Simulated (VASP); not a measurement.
Runs of VASP 6.6.1 on TePb. The structure is that of space group Fm-3m (No. 225), or close to it. The cells are those of the table. 

| cell | gap on the mesh (eV) | pressure (GPa) |
| --- | --- | --- |
| a = 4.598 Å, angles 60.0°, 2 atoms | 0.77 | 1.2 |
| a = 4.736 Å, angles 60.0°, 2 atoms | 0.93 | (a) |
| a = 4.691 Å, angles 60.0°, 2 atoms | 0.88 | (c) |
| a = 4.502 Å, angles 60.0°, 2 atoms | (b) | 4.4 |

Alike in all rows: task single point; level PBE; potentials or basis VASP PAW PBE potentials, release 64 (Te, Pb_d); no spin polarisation; k mesh 8 × 8 × 8; cutoff (eV) 500; smearing gaussian 0.02 eV.

Problem. Estimate the missing entries.

Solution. (a) -2.0; (b) 0.63; (c) -1.1.

Caveats: spin-orbit coupling is left out, which moves the levels of the heavy elements; the cell stands under pressure (at least some runs).

A k mesh can miss the band edges, and the runs leave out spin-orbit coupling on Pb, Te.

Time and hardware: 4 timed runs behind this (PBE single point; inputs of 2 atoms) took 15 to 37 s of wall time each, on one MPI rank of Intel Xeon 8481C. Launch command: `mpirun -np 1 vasp_std > vasp.out`. The hosts were shared with other jobs, which can slow a run.
